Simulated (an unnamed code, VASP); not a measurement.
**One calculation of NaF, two programs**

```
Na F
1.0
     0.00000    1.68426    1.68426
     1.68426    0.00000    1.68426
     1.68426    1.68426    0.00000
Na F
1 1
Direct
  0.00000 0.00000 0.00000
  0.50000 0.50000 0.50000
```

Alike in both runs: task electric field gradients; functional PBE; k mesh 11 × 11 × 11; occupations fermi-dirac, width 0.03 eV; no spin polarisation.

|  | VASP | unnamed code |
| --- | --- | --- |
| version | VASP 6.6.1 | unnamed code |
| potentials or method | VASP PAW PBE potentials, release 64 (Na_pv, F) | scalar-relativistic |
| plane-wave cutoff (eV) | 520 | 1500 |
| valence electrons in the cell | 14 | 16 |

The unnamed code gave:

```
gap on the k mesh at the Fermi level (eV) : 15.42
```

Question: Which values does VASP return?

Answer: gap on the k mesh at the Fermi level (eV): 14.69.

VASP's potentials hold 14 valence electrons a cell and the unnamed code's 16, so a difference there can come from the potentials and not from the codes. The unnamed code's warnings: radial quadrature taken.

Run times:

- unnamed code: 3.4 s of wall time on 1 thread of an Arm Neoverse V1, started by `dft run input.yaml --threads 1 --pin off --max-ram 2048MiB --backend cpu --events-out ev --progress --plain --runs-dir out`.

Each time is that of a single run on a host shared with other jobs, which can slow it. A time includes anything else that the run computed. The unnamed code was a development build. These times show the scale of the cost.
